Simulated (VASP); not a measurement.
CsI, 2 atoms in the cell. It takes space group Fm-3m (No. 225, cubic). The conventional cell has a = 6.673 Å, b = 6.673 Å, c = 6.673 Å, α = 90.00°, β = 90.00°, γ = 90.00°. Cs (site symmetry m-3m) has 6 I at 3.34 Å within 4.4 Å. I (site symmetry m-3m) has 6 Cs at 3.34 Å within 4.4 Å. 

| Quantity | Value |
| --- | --- |
| Program | VASP 6.6.1 |
| Task | single point |
| Functional | PBEsol |
| Potentials or basis | VASP PAW PBE potentials, release 64 (Cs_sv, I) |
| Cutoff | 500 eV |
| k mesh | 6 × 6 × 6 |
| Occupations | gaussian, width 0.02 eV |
| Spin | no spin polarisation |
| Dipole correction | no |
| Further INCAR settings | ALGO = Normal; EDIFF = 1e-06; NBANDS = 15 |

Potentials or basis: VASP PAW PBE potentials, release 64 (Cs_sv, I).

The run is started by

```sh
$ cat potpaw_PBE.64/Cs_sv/POTCAR potpaw_PBE.64/I/POTCAR > POTCAR
$ mpirun -np 1 vasp_std > vasp.out
```

Hardware: 1 thread of Intel(R) Xeon(R) 6975P-C (Granite Rapids), on a shared host.

Question: How long does it take, and how much memory?

Answer: It took 12 s on 1 thread of Intel(R) Xeon(R) 6975P-C (Granite Rapids), with other jobs on the host, peak memory 0.2 GiB. Counts: scf iterations 12, k points 16.
